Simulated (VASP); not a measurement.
Set up this calculation in VASP 6.6.1, as the native input.

```yaml
Task: single point
Functional: PBE
Dispersion: D3(BJ)
Potentials_or_basis: VASP PAW PBE potentials, release 64 (In_d, Sb)
Cutoff: 400 eV
k_mesh: 6 × 6 × 1
Occupations: gaussian, width 0.05 eV
Spin: no spin polarisation
Dipole_correction: yes
Further_INCAR_settings: ALGO = Normal; EDIFF = 1e-06; NBANDS = 26; NELMDL = -8
```

The structure of InSb lies in POSCAR:

```
InSb
1.0
    4.6453219063      0.0000000000      0.0000000000
   -2.3226609532      4.0229667796      0.0000000000
    0.0000000000      0.0000000000     19.0491162848
In Sb
2 2
Direct
    0.3333333333      0.6666666667      0.2768925374
    0.4444444444      0.5555555556      0.5642842494
    0.6666666667      0.3333333333      0.2362314310
    0.7777777778      0.2222222222      0.5236231431
```

This cell differs from its parent crystal: layers slid over each other.

One way to write it, as run:

INCAR

```
PREC = Accurate
ENCUT = 400
EDIFF = 1E-6
ISMEAR = 0
SIGMA = 0.05
LREAL = False
LASPH = True
NELM = 120
ALGO = Normal
ISIF = 2
LWAVE = False
LCHARG = False
LDIPOL = True
IDIPOL = 3
DIPOL = 0.5 0.5 0.400
GGA = PE
IVDW = 12
NBANDS = 26
GGA_COMPAT = False
NELMDL = -8
```

KPOINTS

```
regular mesh
0
Gamma
  6 6 1
```

Potentials or basis: VASP PAW PBE potentials, release 64 (In_d, Sb).

Run with:

```console
$ cat potpaw_PBE.64/In_d/POTCAR potpaw_PBE.64/Sb/POTCAR > POTCAR
$ mpirun -np 1 vasp_std > vasp.out
```

It gave:

| Item | Value |
| --- | --- |
| Largest force | 0.087 eV/Å |
| Band gap on the k mesh | 0.13 eV |
| Dispersion energy per atom | -0.172 eV |

Caveat: the cell differs from its parent crystal (layers slid over each other); spin-orbit coupling is left out, which moves the levels of the heavy elements.

Run time: 3 min on 1 thread of Intel Xeon 8259CL, on a shared host, peak memory 0.37 GiB.
